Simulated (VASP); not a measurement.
# BiTe3 (P4/mmm) in VASP: further runs

Runs on BiTe3. Level: PBE. Tasks: single point.

Program: VASP 6.6.1. These are calculated values, not measurements. Logs are shortened: lines on timing, memory, paths and dates and some standing lists are left out, and cuts for length are marked.

### 1 The cell of the first run

It takes space group P4/mmm (No. 123, tetragonal). The conventional cell has a = 3.910 Å, b = 3.910 Å, c = 9.538 Å, α = 90.00°, β = 90.00°, γ = 90.00°. Within 4.0 Å of Bi (site symmetry 4/mmm) lie 2 Te at 3.02 Å and 4 Bi at 3.91 Å. Te (site symmetry 4/mmm) has 12 Te at 3.27 to 3.91 Å within 4.3 Å. Within 4.0 Å of Te (site symmetry 4mm) lie 1 Bi at 3.02 Å and 9 Te at 3.27 to 3.91 Å.

The cell was generated, and may not be a known phase.

### 2 Single point, PBE

Contents of INCAR:

```
SYSTEM = BiTe3
ALGO     = Normal         ! electronic algorithm
EDIFF    = 1E-6           ! SCF threshold, eV
ENCUT    = 500            ! plane-wave cutoff, eV
GGA      = PE             ! functional
GGA_COMPAT= .False.      
ISIF     = 2              ! what is computed and relaxed
ISMEAR   = 0              ! smearing method
LASPH    = .True.         ! aspherical terms in the spheres
LCHARG   = .False.        ! write CHGCAR
LREAL    = .False.        ! projectors in reciprocal space
LWAVE    = .False.        ! write WAVECAR
NBANDS   = 24             ! bands
NELM     = 120            ! most SCF steps
PREC     = Accurate       ! precision mode
SIGMA    = 0.2            ! smearing width, eV
```

Contents of KPOINTS:

```
k-points
0
Gamma
  4 4 3
  0 0 0
```

Contents of POSCAR:

```
BiTe3
1.0
    3.9103995146      0.0000000000      0.0000000000
    0.0000000000      3.9103995146      0.0000000000
    0.0000000000      0.0000000000      9.5382190352
Bi Te
1 3
Direct
    0.5000000000      0.5000000000      0.0000000000
    0.0000000000      0.0000000000      0.5000000000
    0.5000000000      0.5000000000      0.6837537333
    0.5000000000      0.5000000000      0.3162462667
```

Potentials or basis: VASP PAW PBE potentials, release 64 (Bi_d, Te).

Command:

```
$ cat potpaw_PBE.64/Bi_d/POTCAR potpaw_PBE.64/Te/POTCAR > POTCAR
$ mpirun -np 1 vasp_std > vasp.out
```

OUTCAR:

```text
SYSTEM = BiTe3
   EDIFF = 1E-6
   ENCUT = 500
   GGA = PE
   ISIF = 2
   ISMEAR = 0
   LASPH = .True.
   LREAL = .False.
   NELM = 120
   PREC = Accurate

 ion  position               nearest neighbor table
   1  0.500  0.500  0.000-   3 3.02   4 3.02
   2  0.000  0.000  0.500-   3 3.27   4 3.27   3 3.27   4 3.27   3 3.27   4 3.27   3 3.27   4 3.27

   3  0.500  0.500  0.684-   1 3.02   2 3.27   2 3.27   2 3.27   2 3.27   4 3.51
   4  0.500  0.500  0.316-   1 3.02   2 3.27   2 3.27   2 3.27   2 3.27   3 3.51

  LATTYP: Found a simple tetragonal cell.
 ALAT       =     3.9103995146
 C/A-ratio  =     2.4391929775

  Lattice vectors:

 A1 = (   3.9103995146,   0.0000000000,   0.0000000000)
 A2 = (   0.0000000000,   3.9103995146,   0.0000000000)
 A3 = (   0.0000000000,   0.0000000000,   9.5382190352)

Analysis of symmetry for initial positions (statically):
=====================================================================
 Subroutine PRICEL returns:
 Original cell was already a primitive cell.

 Routine SETGRP: Setting up the symmetry group for a
 simple tetragonal supercell.

 Subroutine GETGRP returns: Found 16 space group operations
 (whereof 16 operations were pure point group operations)
 out of a pool of 16 trial point group operations.

The static configuration has the point symmetry D_4h.

Analysis of symmetry for dynamics (positions and initial velocities):
=====================================================================
 Subroutine PRICEL returns:
 Original cell was already a primitive cell.

 Routine SETGRP: Setting up the symmetry group for a
 simple tetragonal supercell.

 Subroutine GETGRP returns: Found 16 space group operations
 (whereof 16 operations were pure point group operations)
 out of a pool of 16 trial point group operations.

The dynamic configuration has the point symmetry D_4h.

 Subroutine INISYM returns: Found 16 space group operations
 (whereof 16 operations are pure point group operations),
 and found     1 'primitive' translations

----------------------------------------------------------------------------------------

                                     Primitive cell

  volume of cell :     145.8510

  direct lattice vectors                    reciprocal lattice vectors
     3.910399515  0.000000000  0.000000000     0.255728346  0.000000000  0.000000000
     0.000000000  3.910399515  0.000000000     0.000000000  0.255728346  0.000000000
     0.000000000  0.000000000  9.538219035     0.000000000  0.000000000  0.104841375

  length of vectors
     3.910399515  3.910399515  9.538219035     0.255728346  0.255728346  0.104841375

  position of ions in fractional coordinates (direct lattice)
     0.500000000  0.500000000  0.000000000
     0.000000000  0.000000000  0.500000000
     0.500000000  0.500000000  0.683753733
     0.500000000  0.500000000  0.316246267

  ion indices of the primitive-cell ions
   primitive index   ion index
                 1           1
                 2           2
                 3           3
                 4           4

----------------------------------------------------------------------------------------

 KPOINTS: k-points

Automatic generation of k-mesh.
 Grid dimensions read from file:
 generate k-points for:    4    4    3

 Generating k-lattice:

  Cartesian coordinates                     Fractional coordinates (reciprocal lattice)
     0.063932086  0.000000000  0.000000000     0.250000000  0.000000000  0.000000000
     0.000000000  0.063932086  0.000000000     0.000000000  0.250000000  0.000000000
     0.000000000  0.000000000  0.034947125     0.000000000  0.000000000  0.333333333

  Length of vectors
     0.063932086  0.063932086  0.034947125

  Shift w.r.t. Gamma in fractional coordinates (k-lattice)
     0.000000000  0.000000000  0.000000000

 Subroutine IBZKPT returns following result:
 ===========================================

 Found     12 irreducible k-points:

 Following reciprocal coordinates:
            Coordinates               Weight
  0.000000  0.000000  0.000000      1.000000
  0.250000  0.000000  0.000000      4.000000
  0.500000  0.000000  0.000000      2.000000
  0.250000  0.250000  0.000000      4.000000
  0.500000  0.250000  0.000000      4.000000
  0.500000  0.500000  0.000000      1.000000
  0.000000  0.000000  0.333333      2.000000
  0.250000  0.000000  0.333333      8.000000
  0.500000  0.000000  0.333333      4.000000
  0.250000  0.250000  0.333333      8.000000
  0.500000  0.250000  0.333333      8.000000
  0.500000  0.500000  0.333333      2.000000
   k-points           NKPTS =     12   k-points in BZ     NKDIM =     12   number of bands    NBANDS=     24
   number of dos      NEDOS =    301   number of ions     NIONS =      4
   total plane-waves  NPLWV =  63000
   dimension x,y,z NGX =    30 NGY =   30 NGZ =   70
   dimension x,y,z NGXF=    60 NGYF=   60 NGZF=  140
   ions per type =               1   3
   NGX,Y,Z   is equivalent  to a cutoff of  12.75, 12.75, 12.20 a.u.
   NGXF,Y,Z  is equivalent  to a cutoff of  25.51, 25.51, 24.40 a.u.
 SYSTEM =  BiTe3
   PREC   = accura    normal or accurate (medium, high low for compatibility)
   ISTART =      0    job   : 0-new  1-cont  2-samecut
   ICHARG =      2    charge: 1-file 2-atom 10-const
   ISPIN  =      1    spin polarized calculation?
   LNONCOLLINEAR =      F non collinear calculations
   LSORBIT =      F    spin-orbit coupling
   LASPH  =      T    aspherical Exc in radial PAW
   ENCUT  =  500.0 eV  36.75 Ry    6.06 a.u.   7.13  7.13 17.39*2*pi/ulx,y,z
   NELM   =    120;   NELMIN=  2; NELMDL= -5     # of ELM steps
   EDIFF  = 0.1E-05   stopping-criterion for ELM
   LREAL  =      F    real-space projection
   EDIFFG = 0.1E-04   stopping-criterion for IOM
   NSW    =      0    number of steps for IOM
   IBRION =     -1    ionic relax: 0-MD 1-quasi-New 2-CG
   NFREE  =      0    steps in history (QN), initial steepest desc. (CG)
   ISIF   =      2    stress and relaxation
   ISYM   =      2    0-nonsym 1-usesym 2-fastsym
   POTIM  = 0.5000    time-step for ionic-motion
   TEBEG  =    0.0;   TEEND  =   0.0 temperature during run
   PSTRESS=    0.0 pullay stress
   NELECT =      33.0000    total number of electrons
   NUPDOWN=      -1.0000    fix difference up-down
   EMIN   =  10.00;   EMAX   =-10.00  energy-range for DOS
   EFERMI =   0.00;   METHOD = LEGACY
   ISMEAR =     0;   SIGMA  =   0.20  broadening in eV -4-tet -1-fermi 0-gaus
   EFERMI_NEDOS =   21; number of points for ismear=-14 and -15
   IALGO  =     38    algorithm
   IMIX   =      4    mixing-type and parameters
     AMIX     =   0.40;   BMIX     =  1.00
     AMIX_MAG =   1.60;   BMIX_MAG =  1.00
  volume/ion in A,a.u.               =      36.46       246.06
  Fermi-wavevector in a.u.,A,eV,Ry     =   0.997569  1.885132 13.539756  0.995144
  Thomas-Fermi vector in A             =   2.129734
   LORBIT       =      0    0 simple, 1 ext, 2 COOP (PROOUT), +10 PAW based schemes
   GGA     = PE    functional components
   LHFCALC =     F    Hartree Fock is set to
   AEXX    =    0.0000 exact exchange contribution
   IVDW    =     0    specifies the selected vdW correction
   LEPSILON=     F    determine dielectric tensor
   LRPA    =     F    only Hartree local field effects (RPA)
 non-spin polarized calculation
 Gauss-broadening in eV      SIGMA  =   0.20
  energy-cutoff  :      500.00
  volume of cell :      145.85
 maximum number of plane-waves:      3724
 NGX is ok and might be reduce to    30
   NGX = 15   NGY = 15   NGZ = 35

 number of electron      32.9999990 magnetization

 Free energy of the ion-electron system (eV)
  ---------------------------------------------------
  ext. energy  EPLUGINS =         0.00000000
  ---------------------------------------------------
  free energy    TOTEN  =       -11.77496307 eV

  energy without entropy =      -11.69328799  energy(sigma->0) =      -11.73412553

 E-fermi :   5.2172     XC(G=0):  -8.9002

 val. band max:        5.1620035743   @ k =   0.5000   0.2500   0.0000
 cond. band min:       5.2348669964   @ k =   0.2500   0.2500   0.3333
 fundamental gap:      0.0728634221
 Fermi energy:         5.2172432842

 k-point     1 :       0.0000    0.0000    0.0000
  band No.  band energies     occupation
      1     -17.3889      2.00000
      2     -17.3381      2.00000
      3     -17.3303      2.00000
      4     -17.3303      2.00000
      5     -17.2945      2.00000
      6      -8.2603      2.00000
[... 16 lines left out ...]
     23       9.4583      0.00000
     24      10.8884      0.00000

 k-point     2 :       0.2500    0.0000    0.0000
  band No.  band energies     occupation
      1     -17.3845      2.00000
      2     -17.3363      2.00000
      3     -17.3298      2.00000
      4     -17.3206      2.00000
      5     -17.2999      2.00000
      6      -7.7532      2.00000
[... 16 lines left out ...]
     23      10.6469      0.00000
     24      11.3031      0.00000

 k-point     3 :       0.5000    0.0000    0.0000
  band No.  band energies     occupation
      1     -17.3816      2.00000
      2     -17.3424      2.00000
      3     -17.3293      2.00000
      4     -17.3053      2.00000
      5     -17.3016      2.00000
      6      -6.5234      2.00000
[... 16 lines left out ...]
     23      10.5452      0.00000
     24      11.3068      0.00000
[... 190 lines left out ...]
 k-point    11 :       0.5000    0.2500    0.3333
  band No.  band energies     occupation
      1     -17.3731      2.00000
      2     -17.3418      2.00000
      3     -17.3353      2.00000
      4     -17.3115      2.00000
      5     -17.2880      2.00000
      6      -6.0825      2.00000
[... 16 lines left out ...]
     23      10.6017      0.00000
     24      12.1745      0.00000

 k-point    12 :       0.5000    0.5000    0.3333
  band No.  band energies     occupation
      1     -17.3668      2.00000
      2     -17.3412      2.00000
      3     -17.3412      2.00000
      4     -17.3177      2.00000
      5     -17.2723      2.00000
      6      -5.7341      2.00000
[... 16 lines left out ...]
     23      10.1890      0.00000
     24      11.8267      0.00000

------------------------ aborting loop because EDIFF is reached ----------------------------------------

  FORCE on cell =-STRESS in cart. coord.  units (eV):
  Direction    XX          YY          ZZ          XY          YZ          ZX
  --------------------------------------------------------------------------------------
  -------------------------------------------------------------------------------------
  Total       -0.5657939     -0.5657939     -0.2357934      0.0000000      0.0000000      0.0000000
  in kB       -6.2152598     -6.2152598     -2.5901960      0.0000000      0.0000000      0.0000000
  external PRESSURE =      -5.0069052 kB  Pullay stress =       0.0000000 kB

 VOLUME and BASIS-vectors are now :
 -----------------------------------------------------------------------------
  energy-cutoff  :      500.00
  volume of cell :      145.85
      direct lattice vectors                 reciprocal lattice vectors
     3.910399515  0.000000000  0.000000000     0.255728346  0.000000000  0.000000000
     0.000000000  3.910399515  0.000000000     0.000000000  0.255728346  0.000000000
     0.000000000  0.000000000  9.538219035     0.000000000  0.000000000  0.104841375

 POSITION                                       TOTAL-FORCE (eV/Angst)
 -----------------------------------------------------------------------------------
      1.95520      1.95520      0.00000        -0.000000     -0.000000      0.000000
      0.00000      0.00000      4.76911        -0.000000     -0.000000      0.000000
      1.95520      1.95520      6.52179         0.000000     -0.000000      0.016628
      1.95520      1.95520      3.01643        -0.000000      0.000000     -0.016628
 -----------------------------------------------------------------------------------
    total drift:                                0.000000      0.000000      0.000000

  FREE ENERGIE OF THE ION-ELECTRON SYSTEM (eV)
  ---------------------------------------------------
  free  energy   TOTEN  =       -11.7749630745 eV

  energy  without entropy=      -11.6932879893  energy(sigma->0) =      -11.73412553
```

It took 36 s on 1 thread of Intel Xeon 8481C, shared host; peak memory 0.25 GiB.

Results:

```yaml
Free_energy: -11.7750 eV
Pressure: -0.5 GPa
Largest_force: 0.017 eV/Å
Band_gap_on_the_k_mesh: zero (an odd number of electrons rules out a gap without spin polarisation)
```

Forces on the atoms (eV/Å):
```
Bi   0.000  0.000  0.000
Te   0.000  0.000  0.000
Te   0.000  0.000  0.017
Te   0.000  0.000 -0.017
```

Stress tensor (GPa, compression positive):
```
-0.62  0.00  0.00
 0.00 -0.62  0.00
 0.00  0.00 -0.26
```

Caveat: the k points lie up to 0.40 Å⁻¹ apart, too coarse for converged energies and pressures of a metal; spin-orbit coupling is left out, which moves the levels of the heavy elements; an odd number of electrons without spin polarisation forces a metal; a magnetic or distorted state may lie lower.

[end of part 1 of 2]

The gap in the log of VASP goes by the Fermi energy; the results here count the filled bands.